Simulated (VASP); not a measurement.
# C (R32) in VASP: single point with PBE

Aim: the single point of C with PBE.

Everything below comes from runs of VASP 6.6.1. Logs are shortened: lines on timing, memory, paths and dates and some standing lists are left out, and cuts for length are marked.

### 1 The cell of the first run

It takes space group R32 (No. 155, trigonal). Conventional cell: a = 4.912 Å, b = 4.912 Å, c = 4.368 Å, α = 90.00°, β = 90.00°, γ = 120.00°. Within 2.0 Å of C (site symmetry 3) lie 4 C at 1.49 to 1.52 Å. C (site symmetry 2) has 4 C at 1.52 to 1.53 Å within 2.0 Å.

The cell was generated, and may not be a known phase.

### 2 Single point, PBE

Contents of INCAR:

```
PREC = Accurate ; ENCUT = 600
EDIFF = 1E-6 ; ISMEAR = 0
SIGMA = 0.1 ; LREAL = False
LASPH = True ; NELM = 120
ALGO = Normal ; ISIF = 2
LWAVE = False ; LCHARG = False
GGA = PE ; NBANDS = 18
GGA_COMPAT = False
```

Contents of KPOINTS:

```
regular mesh
0
Gamma
  6 6 6
```

Contents of POSCAR:

```
C
1.0
    2.4557744500      1.4178420400      1.4558830600
   -2.4557744500      1.4178420400      1.4558830600
    0.0000000000     -2.8356840800      1.4558830600
C
5
Direct
    0.3295443800      0.3295443800      0.3295443800
    0.6704556200      0.6704556200      0.6704556200
    0.6121795600      0.3878204400      0.0000000000
    0.0000000000      0.6121795600      0.3878204400
    0.3878204400      0.0000000000      0.6121795600
```

Potentials or basis: VASP PAW PBE potentials, release 64 (C).

The run is started by

```console
> cat potpaw_PBE.64/C/POTCAR > POTCAR
> mpirun -np 1 vasp_std > vasp.out
```

OUTCAR:

```text
PREC = Accurate
   ENCUT = 600
   EDIFF = 1E-6
   ISMEAR = 0
   LREAL = False
   LASPH = True
   NELM = 120
   ISIF = 2
   GGA = PE

 ion  position               nearest neighbor table
   1  0.330  0.330  0.330-   2 1.49   4 1.52   5 1.52   3 1.52
   2  0.670  0.670  0.670-   1 1.49   5 1.52   4 1.52   3 1.52
   3  0.612  0.388  0.000-   1 1.52   2 1.52   4 1.53   5 1.53
   4  0.000  0.612  0.388-   1 1.52   2 1.52   3 1.53   5 1.53
   5  0.388  0.000  0.612-   2 1.52   1 1.52   3 1.53   4 1.53

  LATTYP: Found a trigonal (rhomboedric) cell.
 ALAT       =     3.1875852434
 COS(alpha) =    -0.1870891448

  Lattice vectors:

 A1 = (   2.4557744500,   1.4178420400,   1.4558830600)
 A2 = (  -2.4557744500,   1.4178420400,   1.4558830600)
 A3 = (   0.0000000000,  -2.8356840800,   1.4558830600)

Analysis of symmetry for initial positions (statically):
=====================================================================
 Subroutine PRICEL returns:
 Original cell was already a primitive cell.

 Routine SETGRP: Setting up the symmetry group for a
 trigonal (rhombohedral) supercell.

 Subroutine GETGRP returns: Found  6 space group operations
 (whereof  6 operations were pure point group operations)
 out of a pool of 12 trial point group operations.

The static configuration has the point symmetry D_3 .

Analysis of symmetry for dynamics (positions and initial velocities):
=====================================================================
 Subroutine PRICEL returns:
 Original cell was already a primitive cell.

 Routine SETGRP: Setting up the symmetry group for a
 trigonal (rhombohedral) supercell.

 Subroutine GETGRP returns: Found  6 space group operations
 (whereof  6 operations were pure point group operations)
 out of a pool of 12 trial point group operations.

The dynamic configuration has the point symmetry D_3 .

 Subroutine INISYM returns: Found  6 space group operations
 (whereof  6 operations are pure point group operations),
 and found     1 'primitive' translations

----------------------------------------------------------------------------------------

                                     Primitive cell

  volume of cell :      30.4154

  direct lattice vectors                    reciprocal lattice vectors
     2.455774450  1.417842040  1.455883060     0.203601760  0.117549531  0.228956118
    -2.455774450  1.417842040  1.455883060    -0.203601760  0.117549531  0.228956118
     0.000000000 -2.835684080  1.455883060     0.000000000 -0.235099062  0.228956118

  length of vectors
     3.187585243  3.187585243  3.187585244     0.328165313  0.328165313  0.328165313

  position of ions in fractional coordinates (direct lattice)
     0.329544380  0.329544380  0.329544380
     0.670455620  0.670455620  0.670455620
     0.612179560  0.387820440  0.000000000
     0.000000000  0.612179560  0.387820440
     0.387820440  0.000000000  0.612179560

  ion indices of the primitive-cell ions
   primitive index   ion index
                 1           1
                 2           2
                 3           3
                 4           4
                 5           5

----------------------------------------------------------------------------------------

 KPOINTS: regular mesh

Automatic generation of k-mesh.
 Grid dimensions read from file:
 generate k-points for:    6    6    6

 Generating k-lattice:

  Cartesian coordinates                     Fractional coordinates (reciprocal lattice)
     0.033933627  0.019591588  0.038159353     0.166666667  0.000000000  0.000000000
    -0.033933627  0.019591588  0.038159353     0.000000000  0.166666667  0.000000000
     0.000000000 -0.039183177  0.038159353     0.000000000  0.000000000  0.166666667

  Length of vectors
     0.054694219  0.054694219  0.054694219

  Shift w.r.t. Gamma in fractional coordinates (k-lattice)
     0.000000000  0.000000000  0.000000000

 Subroutine IBZKPT returns following result:
 ===========================================

 Found     32 irreducible k-points:

 Following reciprocal coordinates:
            Coordinates               Weight
  0.000000  0.000000  0.000000      1.000000
  0.166667 -0.000000  0.000000      6.000000
  0.333333 -0.000000 -0.000000      6.000000
  0.500000 -0.000000  0.000000      3.000000
  0.166667  0.166667  0.000000      6.000000
  0.333333  0.166667  0.000000     12.000000
[... 16 lines left out ...]
  0.500000  0.500000  0.166667      6.000000
 -0.333333  0.500000  0.166667     12.000000
 [... further k-points ...]
   k-points           NKPTS =     32   k-points in BZ     NKDIM =     32   number of bands    NBANDS=     18
   number of dos      NEDOS =    301   number of ions     NIONS =      5
   total plane-waves  NPLWV =  21952
   dimension x,y,z NGX =    28 NGY =   28 NGZ =   28
   dimension x,y,z NGXF=    56 NGYF=   56 NGZF=   56
   ions per type =               5
   NGX,Y,Z   is equivalent  to a cutoff of  14.60, 14.60, 14.60 a.u.
   NGXF,Y,Z  is equivalent  to a cutoff of  29.21, 29.21, 29.21 a.u.
 SYSTEM =  unknown system
   PREC   = accura    normal or accurate (medium, high low for compatibility)
   ISTART =      0    job   : 0-new  1-cont  2-samecut
   ICHARG =      2    charge: 1-file 2-atom 10-const
   ISPIN  =      1    spin polarized calculation?
   LNONCOLLINEAR =      F non collinear calculations
   LSORBIT =      F    spin-orbit coupling
   LASPH  =      T    aspherical Exc in radial PAW
   ENCUT  =  600.0 eV  44.10 Ry    6.64 a.u.   6.37  6.37  6.37*2*pi/ulx,y,z
   NELM   =    120;   NELMIN=  2; NELMDL= -5     # of ELM steps
   EDIFF  = 0.1E-05   stopping-criterion for ELM
   LREAL  =      F    real-space projection
   EDIFFG = 0.1E-04   stopping-criterion for IOM
   NSW    =      0    number of steps for IOM
   IBRION =     -1    ionic relax: 0-MD 1-quasi-New 2-CG
   NFREE  =      0    steps in history (QN), initial steepest desc. (CG)
   ISIF   =      2    stress and relaxation
   ISYM   =      2    0-nonsym 1-usesym 2-fastsym
   POTIM  = 0.5000    time-step for ionic-motion
   TEBEG  =    0.0;   TEEND  =   0.0 temperature during run
   PSTRESS=    0.0 pullay stress
   NELECT =      20.0000    total number of electrons
   NUPDOWN=      -1.0000    fix difference up-down
   EMIN   =  10.00;   EMAX   =-10.00  energy-range for DOS
   EFERMI =   0.00;   METHOD = LEGACY
   ISMEAR =     0;   SIGMA  =   0.10  broadening in eV -4-tet -1-fermi 0-gaus
   EFERMI_NEDOS =   21; number of points for ismear=-14 and -15
   IALGO  =     38    algorithm
   IMIX   =      4    mixing-type and parameters
     AMIX     =   0.40;   BMIX     =  1.00
     AMIX_MAG =   1.60;   BMIX_MAG =  1.00
  volume/ion in A,a.u.               =       6.08        41.05
  Fermi-wavevector in a.u.,A,eV,Ry     =   1.423596  2.690207 27.573921  2.026626
  Thomas-Fermi vector in A             =   2.544177
   LORBIT       =      0    0 simple, 1 ext, 2 COOP (PROOUT), +10 PAW based schemes
   GGA     = PE    functional components
   LHFCALC =     F    Hartree Fock is set to
   AEXX    =    0.0000 exact exchange contribution
   IVDW    =     0    specifies the selected vdW correction
   LEPSILON=     F    determine dielectric tensor
   LRPA    =     F    only Hartree local field effects (RPA)
 non-spin polarized calculation
 Gauss-broadening in eV      SIGMA  =   0.10
  energy-cutoff  :      600.00
  volume of cell :       30.42
 maximum number of plane-waves:      1026
 NGX is ok and might be reduce to    28

 number of electron      20.0000001 magnetization

 Free energy of the ion-electron system (eV)
  ---------------------------------------------------
  ext. energy  EPLUGINS =         0.00000000
  ---------------------------------------------------
  free energy    TOTEN  =       -36.72881606 eV

  energy without entropy =      -36.72683802  energy(sigma->0) =      -36.72782704

 E-fermi :   9.3948     XC(G=0): -12.6578

 val. band max:        9.3459509133   @ k =   0.5000   0.3333   0.3333
 cond. band min:       9.4943279245   @ k =   0.1667   0.1667   0.1667
 fundamental gap:      0.1483770112
 Fermi energy:         9.3948348020

 k-point     1 :       0.0000    0.0000    0.0000
  band No.  band energies     occupation
      1     -13.2366      2.00000
      2      -3.1125      2.00000
      3      -3.1125      2.00000
      4      -1.3007      2.00000
      5       0.3518      2.00000
      6       1.0116      2.00000
[... 10 lines left out ...]
     17      21.2545      0.00000
     18      23.2275      0.00000

 k-point     2 :       0.1667   -0.0000    0.0000
  band No.  band energies     occupation
      1     -12.9452      2.00000
      2      -5.0625      2.00000
      3      -2.0832      2.00000
      4      -1.8287      2.00000
      5       0.4114      2.00000
      6       0.8934      2.00000
[... 10 lines left out ...]
     17      21.5641      0.00000
     18      22.2222      0.00000

 k-point     3 :       0.3333   -0.0000   -0.0000
  band No.  band energies     occupation
      1     -12.1547      2.00000
      2      -7.3020      2.00000
      3      -2.2629      2.00000
      4      -1.3558      2.00000
      5       0.4873      2.00000
      6       0.8854      2.00000
[... 10 lines left out ...]
     17      21.3099      0.00000
     18      22.8998      0.00000

 k-point     4 :       0.5000   -0.0000    0.0000
  band No.  band energies     occupation
      1     -11.4999      2.00000
      2      -8.4951      2.00000
      3      -2.2548      2.00000
      4      -1.2441      2.00000
      5       0.2990      2.00000
      6       1.2183      2.00000
[... 375 lines left out ...]
      4      -2.4222      2.00000
      5       0.4109      2.00000
      6       1.5012      2.00000
[... 10 lines left out ...]
     17      21.7011      0.00000
     18      22.9725      0.00000

 k-point    23 :       0.5000    0.5000    0.1667
  band No.  band energies     occupation
      1      -9.9868      2.00000
      2      -7.8718      2.00000
      3      -5.5026      2.00000
      4      -2.3988      2.00000
      5      -1.8225      2.00000
      6       1.1446      2.00000
[... 10 lines left out ...]
     17      22.5510      0.00000
     18      22.8136      0.00000

 k-point    24 :      -0.3333    0.5000    0.1667
  band No.  band energies     occupation
      1     -10.4925      2.00000
      2      -7.7752      2.00000
      3      -5.2422      2.00000
      4      -2.1790      2.00000
      5      -0.6607      2.00000
      6       1.1706      2.00000
[... 10 lines left out ...]
     17      22.2857      0.00000
     18      23.0321      0.00000

 [... further k-points ...]

------------------------ aborting loop because EDIFF is reached ----------------------------------------

  FORCE on cell =-STRESS in cart. coord.  units (eV):
  Direction    XX          YY          ZZ          XY          YZ          ZX
  --------------------------------------------------------------------------------------
  -------------------------------------------------------------------------------------
  Total        9.5467371      9.5467371      9.0088933      0.0000000      0.0000000     -0.0000000
  in kB      502.8882367    502.8882368    474.5565348      0.0000000      0.0000000     -0.0000000
  external PRESSURE =     493.4443361 kB  Pullay stress =       0.0000000 kB

 VOLUME and BASIS-vectors are now :
 -----------------------------------------------------------------------------
  energy-cutoff  :      600.00
  volume of cell :       30.42
      direct lattice vectors                 reciprocal lattice vectors
     2.455774450  1.417842040  1.455883060     0.203601760  0.117549531  0.228956118
    -2.455774450  1.417842040  1.455883060    -0.203601760  0.117549531  0.228956118
     0.000000000 -2.835684080  1.455883060     0.000000000 -0.235099062  0.228956118

 POSITION                                       TOTAL-FORCE (eV/Angst)
 -----------------------------------------------------------------------------------
      0.00000      0.00000      1.43933         0.000000      0.000000      1.782932
      0.00000      0.00000      2.92831         0.000000      0.000000     -1.782932
      0.55098      1.41784      1.45588        -5.121031      0.000000     -0.000000
     -1.50337     -0.23176      1.45588         2.560515     -4.434943     -0.000000
      0.95240     -1.18608      1.45588         2.560515      4.434943     -0.000000
 -----------------------------------------------------------------------------------
    total drift:                               -0.000000      0.000000      0.000000

  FREE ENERGIE OF THE ION-ELECTRON SYSTEM (eV)
  ---------------------------------------------------
  free  energy   TOTEN  =       -36.7288160588 eV

  energy  without entropy=      -36.7268380183  energy(sigma->0) =      -36.72782704
```

Wall time 18 s (1 thread of Intel Xeon (Emerald Rapids), shared host); peak memory 0.15 GiB.

What came out:

| Quantity | Value |
| --- | --- |
| Free energy | -36.7288 eV |
| Pressure | 49.3 GPa |
| Largest force | 5.121 eV/Å |
| Band gap on the k mesh | zero (bands 10 and 11 overlap by 0.36 eV) |

Forces in eV/Å, atoms in the order of the input:
```
C    0.000  0.000  1.783
C    0.000  0.000 -1.783
C   -5.121  0.000  0.000
C    2.561 -4.435  0.000
C    2.561  4.435  0.000
```

Caveat: the cell stands under pressure; forces of over 1 eV/Å act on the atoms, so gaps and moduli don't describe the material at rest.

The gap in the log of VASP goes by the Fermi energy; the results here count the filled bands.